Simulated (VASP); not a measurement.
# NaF (P6_3/mmc) in VASP: settings compared, part 3 of 3

VASP 6.6.1. Earlier steps stand in the parts before.

### Step 6. Relaxation of cell and atoms, PBE

This run uses another cell than the first one, of 10.49 Å³/atom.

INCAR reads:

```
SYSTEM = NaF
PREC     = Accurate       ! precision mode
ENCUT    = 600            ! plane-wave cutoff, eV
EDIFF    = 1E-6           ! SCF threshold, eV
ISMEAR   = -1             ! smearing method
SIGMA    = 0.02           ! smearing width, eV
LREAL    = .FALSE.        ! projectors in reciprocal space
LASPH    = .TRUE.         ! aspherical terms in the spheres
NELM     = 60             ! most SCF steps
ALGO     = Normal         ! electronic algorithm
ISIF     = 3              ! what is computed and relaxed
LWAVE    = .FALSE.        ! write WAVECAR
LCHARG   = .FALSE.        ! write CHGCAR
GGA      = PE             ! functional
IBRION   = 2              ! ionic algorithm
NSW      = 80             ! ionic steps
EDIFFG   = -0.005         ! ionic threshold
```

KPOINTS reads:

```
regular mesh
0
G
  12 12 6
  0 0 0
```

POSCAR reads:

```
NaF
1.0
    3.3839770314      0.0000000000      0.0000000000
   -1.6919885157      2.9306100750      0.0000000000
    0.0000000000      0.0000000000      4.2297465000
Na F
2 2
Direct
    0.3333333333      0.6666666667      0.2500000000
    0.6666666667      0.3333333333      0.7500000000
    0.6666666667      0.3333333333      0.2500000000
    0.3333333333      0.6666666667      0.7500000000
```

Potentials or basis: VASP PAW PBE potentials, release 64 (Na_pv, F).

Run with:

```sh
cat potpaw_PBE.64/Na_pv/POTCAR potpaw_PBE.64/F/POTCAR > POTCAR
mpirun -np 1 vasp_std > vasp.out
```

OUTCAR:

```text
SYSTEM = NaF
   PREC = Accurate
   ENCUT = 600
   EDIFF = 1E-6
   ISMEAR = -1
   LREAL = .FALSE.
   LASPH = .TRUE.
   NELM = 60
   ISIF = 3
   GGA = PE
   IBRION = 2
   NSW = 80
   EDIFFG = -0.005

 ion  position               nearest neighbor table
   1  0.333  0.667  0.250-   3 1.95   3 1.95   3 1.95   4 2.11   4 2.11
   2  0.667  0.333  0.750-   4 1.95   4 1.95   4 1.95   3 2.11   3 2.11
   3  0.667  0.333  0.250-   1 1.95   1 1.95   1 1.95   2 2.11   2 2.11
   4  0.333  0.667  0.750-   2 1.95   2 1.95   2 1.95   1 2.11   1 2.11

  LATTYP: Found a hexagonal cell.
 ALAT       =     3.3839770314
 C/A-ratio  =     1.2499335725

  Lattice vectors:

 A1 = (   3.3839770314,   0.0000000000,   0.0000000000)
 A2 = (  -1.6919885157,   2.9306100750,   0.0000000000)
 A3 = (   0.0000000000,   0.0000000000,   4.2297465000)

Analysis of symmetry for initial positions (statically):
=====================================================================
 Subroutine PRICEL returns:
 Original cell was already a primitive cell.

 Routine SETGRP: Setting up the symmetry group for a
 hexagonal supercell.

 Subroutine GETGRP returns: Found 24 space group operations
 (whereof 12 operations were pure point group operations)
 out of a pool of 24 trial point group operations.

The static configuration has the point symmetry D_3d.
 The point group associated with its full space group is D_6h.

Analysis of symmetry for dynamics (positions and initial velocities):
=====================================================================
 Subroutine PRICEL returns:
 Original cell was already a primitive cell.

 Routine SETGRP: Setting up the symmetry group for a
 hexagonal supercell.

 Subroutine GETGRP returns: Found 24 space group operations
 (whereof 12 operations were pure point group operations)
 out of a pool of 24 trial point group operations.

The dynamic configuration has the point symmetry D_3d.
 The point group associated with its full space group is D_6h.

 Subroutine INISYM returns: Found 24 space group operations
 (whereof 12 operations are pure point group operations),
 and found     1 'primitive' translations

----------------------------------------------------------------------------------------
[... 117 lines left out ...]
     AMIX_MAG =   1.60;   BMIX_MAG =  1.00
  volume/ion in A,a.u.               =      10.49        70.77
  Fermi-wavevector in a.u.,A,eV,Ry     =   1.430741  2.703708 27.851381  2.047019
  Thomas-Fermi vector in A             =   2.550553
   LORBIT       =      0    0 simple, 1 ext, 2 COOP (PROOUT), +10 PAW based schemes
   GGA     = PE    functional components
   LHFCALC =     F    Hartree Fock is set to
   AEXX    =    0.0000 exact exchange contribution
   IVDW    =     0    specifies the selected vdW correction
   LEPSILON=     F    determine dielectric tensor
   LRPA    =     F    only Hartree local field effects (RPA)
 conjugate gradient relaxation of ions
 non-spin polarized calculation
  energy-cutoff  :      600.00
  volume of cell :       41.95
 maximum number of plane-waves:      1432
 NGX is ok and might be reduce to    28

--------------------------------------- Ionic step        1  -------------------------------------------

 number of electron      28.0000010 magnetization

 Free energy of the ion-electron system (eV)
  ---------------------------------------------------
  ext. energy  EPLUGINS =         0.00000000
  ---------------------------------------------------
  free energy    TOTEN  =       -15.28967614 eV

  energy without entropy =      -15.28967614  energy(sigma->0) =      -15.28967614

 E-fermi :  -0.6875     XC(G=0):  -9.7595

 val. band max:       -1.1531406763   @ k =   0.0000   0.0000   0.0000
 cond. band min:       5.8110205381   @ k =   0.0000   0.0000   0.0000
 fundamental gap:      6.9641612144
 Fermi energy:        -0.6874567961

 k-point     1 :       0.0000    0.0000    0.0000
  band No.  band energies     occupation
      1     -20.9284      2.00000
      2     -20.4538      2.00000
      3     -19.6360      2.00000
      4     -19.4390      2.00000
      5     -19.4390      2.00000
      6     -19.3139      2.00000
[... 602 lines left out ...]
  FREE ENERGIE OF THE ION-ELECTRON SYSTEM (eV)
  ---------------------------------------------------
  free  energy   TOTEN  =       -16.9179660901 eV

  energy  without entropy=      -16.9179660901  energy(sigma->0) =      -16.91796609

[... ionic steps 4 to 8 ...]

--------------------------------------- Ionic step        9  -------------------------------------------

 number of electron      28.0000011 magnetization

------------------------ aborting loop because EDIFF is reached ----------------------------------------
[... 71 lines left out ...]
--------------------------------------- Ionic step       11  -------------------------------------------

 number of electron      28.0000012 magnetization

 Free energy of the ion-electron system (eV)
  ---------------------------------------------------
  ext. energy  EPLUGINS =         0.00000000
  ---------------------------------------------------
  free energy    TOTEN  =       -16.94037455 eV

  energy without entropy =      -16.94037455  energy(sigma->0) =      -16.94037455

 E-fermi :  -2.4273     XC(G=0):  -8.0106

 val. band max:       -2.9198561456   @ k =   0.0000   0.0000   0.0000
 cond. band min:       2.6471130792   @ k =   0.0000   0.0000   0.0000
 fundamental gap:      5.5669692249
 Fermi energy:        -2.4273339875

 k-point     1 :       0.0000    0.0000    0.0000
  band No.  band energies     occupation
      1     -22.1024      2.00000
      2     -22.0586      2.00000
      3     -22.0586      2.00000
      4     -22.0155      2.00000
      5     -22.0155      2.00000
      6     -21.9848      2.00000
[... 526 lines left out ...]
  FREE ENERGIE OF THE ION-ELECTRON SYSTEM (eV)
  ---------------------------------------------------
  free  energy   TOTEN  =       -16.9403745487 eV

  energy  without entropy=      -16.9403745487  energy(sigma->0) =      -16.94037455

 reached required accuracy - stopping structural energy minimisation
```

CONTCAR:

```text
NaF
   1.00000000000000
     3.8947643331662198    0.0000000000000000   -0.0000000000000000
    -1.9473821665831099    3.3729648542529613    0.0000000000000000
     0.0000000000000000    0.0000000000000000    4.6467685603952846
  Na              F
     2     2
Direct
     0.3333333332999970    0.6666666667000030    0.2500000000000000
     0.6666666667000030    0.3333333332999970    0.7500000000000000
     0.6666666667000030    0.3333333332999970    0.2500000000000000
     0.3333333332999970    0.6666666667000030    0.7500000000000000

  0.00000000E+00  0.00000000E+00  0.00000000E+00
  0.00000000E+00  0.00000000E+00  0.00000000E+00
  0.00000000E+00  0.00000000E+00  0.00000000E+00
  0.00000000E+00  0.00000000E+00  0.00000000E+00
```

Run time: 4.2 min. Hardware: 1 thread of Intel Xeon Platinum 8488C (Sapphire Rapids), shared host; peak memory 0.2 GiB.

Results:

| Item | Value |
| --- | --- |
| Free energy | -16.9404 eV |
| Relaxed volume | 15.26 Å³/atom |
| Relaxed cell | a = 3.895 Å, b = 3.895 Å, c = 4.647 Å, α = 90.00°, β = 90.00°, γ = 120.00° |
| Space group after relaxing (to 0.1 Å) | P6_3/mmc (No. 194) |
| Energy gained by relaxing | 412.7 meV/atom |
| Ionic steps | 11 |
| Pressure after relaxing | 0.0 GPa |
| Band gap on the k mesh | 5.57 eV |

Step by step:
| step | energy change (eV) | largest force (eV/Å) | pressure (GPa) | volume (Å³) |
| --- | --- | --- | --- | --- |
| 1 | 0.0000 | 0.0000 | 37.09 | 41.95 |
| 2 | -1.6315 | 0.0000 | 2.33 | 58.45 |
| 3 | -1.6283 | 0.0000 | -2.32 | 64.04 |
| 4 | -1.6506 | 0.0000 | -0.07 | 61.11 |
| 5 | -1.6502 | 0.0000 | 0.33 | 60.68 |
| 6 | -1.6502 | 0.0000 | 0.33 | 60.67 |
| 7 | -1.6503 | 0.0000 | 0.33 | 60.64 |
| 8 | -1.6504 | 0.0000 | 0.30 | 60.68 |
| 9 | -1.6505 | 0.0000 | 0.18 | 60.78 |
| 10 | -1.6507 | 0.0000 | 0.04 | 60.98 |
| 11 | -1.6507 | 0.0000 | -0.03 | 61.04 |

Final structure:
```
CELL_PARAMETERS angstrom
3.89476 0.00000 0.00000
-1.94738 3.37296 0.00000
0.00000 0.00000 4.64677
ATOMIC_POSITIONS crystal
Na 0.33333 0.66667 0.25000
Na 0.66667 0.33333 0.75000
F 0.66667 0.33333 0.25000
F 0.33333 0.66667 0.75000
```

Levels at points of the mesh, in eV from the valence-band top:
| k point | band 12 | band 13 | band 14 | band 15 | band 16 | band 17 |
| --- | --- | --- | --- | --- | --- | --- |
| (0.00, 0.00, 0.00) | -0.28 | -0.28 | 0.00 | 5.57 | 12.53 | 12.62 |
| (0.50, 0.00, 0.00) | -0.60 | -0.35 | -0.17 | 8.74 | 10.16 | 12.68 |
| (0.00, 0.00, 0.50) | -0.43 | -0.43 | -0.43 | 7.80 | 7.80 | 16.26 |
| (0.50, 0.00, 0.50) | -0.45 | -0.25 | -0.25 | 9.76 | 9.76 | 12.15 |

Caveat: the volume moved by over 15 % at a fixed basis, so the end points are rough. A k mesh can miss the band edges.

### Step 7. Relaxation of cell and atoms, r2SCAN

This run uses another cell than the first one, of 15.65 Å³/atom.

POSCAR reads:

```
NaF
1.0
    3.9405010189      0.0000000000      0.0000000000
   -1.9702505094      3.4125739860      0.0000000000
    0.0000000000      0.0000000000      4.6563376348
Na F
2 2
Direct
    0.3333333333      0.6666666667      0.2500000000
    0.6666666667      0.3333333333      0.7500000000
    0.6666666667      0.3333333333      0.2500000000
    0.3333333333      0.6666666667      0.7500000000
```

INCAR.step1 reads:

```
PREC = Accurate
ENCUT = 600
ISMEAR = -1
SIGMA = 0.02
LREAL = F
LASPH = T
NELM = 80
GGA = PE
ALGO = Normal
EDIFF = 1E-4
LWAVE = T
LCHARG = F
```

INCAR.step2 reads:

```
PREC = Accurate
ENCUT = 600
EDIFF = 1E-6
ISMEAR = -1
SIGMA = 0.02
LREAL = F
LASPH = T
NELM = 80
ALGO = Normal
ISIF = 3
LWAVE = F
LCHARG = F
METAGGA = R2SCAN
LMIXTAU = T
IBRION = 2
NSW = 80
EDIFFG = -0.005
ISTART = 1
```

KPOINTS reads:

```
Automatic mesh
0
Gamma
  6 6 6
```

Run with:

```sh
cat potpaw_PBE.64/Na_pv/POTCAR potpaw_PBE.64/F/POTCAR > POTCAR
cp INCAR.step1 INCAR
mpirun -np 1 vasp_std > vasp.out
cp INCAR.step2 INCAR
mpirun -np 1 vasp_std > vasp.out
```

It took 8.1 min on 1 thread of Intel Xeon Platinum 8488C (Sapphire Rapids), shared host; peak memory 0.22 GiB.

Results (log left out):

- Free energy: -24.9575 eV
- Relaxed volume: 14.51 Å³/atom
- Relaxed cell: a = 3.848 Å, b = 3.848 Å, c = 4.526 Å, α = 90.00°, β = 90.00°, γ = 120.00°
- Space group after relaxing (to 0.1 Å): P6_3/mmc (No. 194)
- Energy gained by relaxing: 11.5 meV/atom
- Ionic steps: 8
- Pressure after relaxing: 0.0 GPa
- Band gap on the k mesh: 6.40 eV

Stress tensor (GPa, compression positive):
```
-0.03  0.00  0.00
 0.00 -0.03  0.00
 0.00  0.00  0.06
```

Step by step:
```
step  energy change (eV)  largest force (eV/Å)  pressure (GPa)  volume (Å³)
   1              0.0000                0.0000           -2.71        62.61
   2             -0.0334                0.0000           -1.50        60.25
   3             -0.0434                0.0000           -0.63        58.90
   4             -0.0379                0.0000            1.63        56.26
   5             -0.0456                0.0000           -0.08        58.14
   6             -0.0457                0.0000           -0.01        58.06
   7             -0.0458                0.0000           -0.01        58.04
   8             -0.0458                0.0000            0.00        58.03
```

Final structure:
```yaml
crystal:
  lattice:
    - [3.84757, 0.00000, 0.00000]
    - [-1.92378, 3.33209, 0.00000]
    - [0.00000, 0.00000, 4.52645]
  atoms:
    - { symbol: Na, position: [0.33333, 0.66667, 0.25000] }
    - { symbol: Na, position: [0.66667, 0.33333, 0.75000] }
    - { symbol: F, position: [0.66667, 0.33333, 0.25000] }
    - { symbol: F, position: [0.33333, 0.66667, 0.75000] }
```

Levels at points of the mesh, in eV from the valence-band top:
| k point | band 12 | band 13 | band 14 | band 15 | band 16 | band 17 |
| --- | --- | --- | --- | --- | --- | --- |
| (0.00, 0.00, 0.00) | -0.32 | -0.32 | 0.00 | 6.40 | 13.80 | 13.95 |
| (0.50, 0.00, 0.00) | -0.61 | -0.37 | -0.18 | 9.38 | 11.58 | 13.51 |
| (0.00, 0.00, 0.50) | -0.48 | -0.48 | -0.48 | 8.72 | 8.72 | 17.56 |
| (0.50, 0.00, 0.50) | -0.49 | -0.28 | -0.28 | 10.50 | 10.50 | 13.66 |

Caveat: the PAW data sets were made with another functional, which shifts forces and pressure a little.

### Step 8. The runs side by side

| task | level | potentials or basis | cell | k mesh | cutoff (eV) | gap on the mesh (eV) | pressure (GPa) | relaxed volume (Å³/atom) |
| --- | --- | --- | --- | --- | --- | --- | --- | --- |
| single point | r2SCAN | VASP PAW PBE potentials, release 64 (Na_pv, F) | a = 3.868, b = 3.868, c = 4.551 Å, angles 90.0, 90.0, 120.0°, 4 atoms | 6 × 6 × 6 | 520 | 6.35 | -0.5 | - |
| single point | PBE | VASP PAW PBE potentials, release 64 (Na_pv, F) | a = 3.941, b = 3.941, c = 4.656 Å, angles 90.0, 90.0, 120.0°, 4 atoms | 12 × 12 × 6 | 520 | 5.49 | 0.0 | - |
| relaxation of cell and atoms | PBEsol | VASP PAW PBE potentials, release 64 (Na_pv, F) | relaxed from a = 3.941, b = 3.941, c = 4.656 Å, angles 90.0, 90.0, 120.0°, 4 atoms | 6 × 6 × 6 | 600 | 5.56 | 0.0 | 15.00 |
| relaxation of cell and atoms | LDA | VASP PAW LDA potentials, release 64 (Na_pv, F) | relaxed from a = 3.941, b = 3.941, c = 4.656 Å, angles 90.0, 90.0, 120.0°, 4 atoms | 6 × 6 × 6 | 600 | 5.57 | 0.0 | 13.84 |
| relaxation of cell and atoms | PBE | VASP PAW PBE potentials, release 64 (Na_pv, F) | relaxed from a = 3.384, b = 3.384, c = 4.230 Å, angles 90.0, 90.0, 120.0°, 4 atoms | 12 × 12 × 6 | 600 | 5.57 | 0.0 | 15.26 |
| relaxation of cell and atoms | r2SCAN | VASP PAW PBE potentials, release 64 (Na_pv, F) | relaxed from a = 3.941, b = 3.941, c = 4.656 Å, angles 90.0, 90.0, 120.0°, 4 atoms | 6 × 6 × 6 | 600 | 6.40 | 0.0 | 14.51 |

Alike in all rows: no spin polarisation; smearing fermi-dirac 0.02 eV.

Caveats: the PAW data sets were made with another functional, which shifts forces and pressure a little (at least some runs); the volume moved by over 15 % at a fixed basis, so the end points are rough (at least some runs).

Total energies depend on the potentials used, so only differences within one code and one set of settings carry meaning.
